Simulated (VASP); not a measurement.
A run of VASP 6.6.1:

File INCAR:

```
PREC = Accurate
ENCUT = 690
EDIFF = 1E-7
ISMEAR = -5
SIGMA = 0.1
LREAL = False
LASPH = True
NELM = 300
ALGO = Normal
ISIF = 3
LWAVE = False
LCHARG = False
GGA = PE
IBRION = 2
NSW = 60
EDIFFG = -0.01
GGA_COMPAT = False
NELMIN = 4
LMAXMIX = 6
AMIX = 0.1
BMIX = 1E-4
AMIX_MAG = 0.4
BMIX_MAG = 1E-4
KPAR = 4
```

File KPOINTS:

```
Automatic mesh
0
Gamma
  4 4 4
```

File POSCAR:

```
LaYb2Al2
1.0
    0.0000000000      4.6213780000      0.0000000000
    4.6213780000      0.0000000000      0.0000000000
    2.3106890000      2.3106890000     -5.9301580000
Al La Yb
2 1 2
Direct
    0.7500000000      0.2500000000      0.5000000000
    0.2500000000      0.7500000000      0.5000000000
    0.0000000000      0.0000000000      0.0000000000
    0.3780000000      0.3780000000      0.2440000000
    0.6220000000      0.6220000000      0.7560000000
```

Potentials or basis: VASP PAW PBE potentials, release 64 (Al, La, Yb).

The run is started by

```console
$ cat potpaw_PBE.64/Al/POTCAR potpaw_PBE.64/La/POTCAR potpaw_PBE.64/Yb/POTCAR > POTCAR
$ mpirun -np 4 vasp_std > vasp.out
```

Hardware: 4 MPI ranks on AMD EPYC 7R13 Processor (Zen 3), with other jobs on the host.

How long does it take, and how much memory?

Wall time 57 min on 4 MPI ranks on AMD EPYC 7R13 Processor (Zen 3), with other jobs on the host, peak memory 0.39 GiB a rank. Counts: scf iterations 1010, k points 13, ion steps 21.
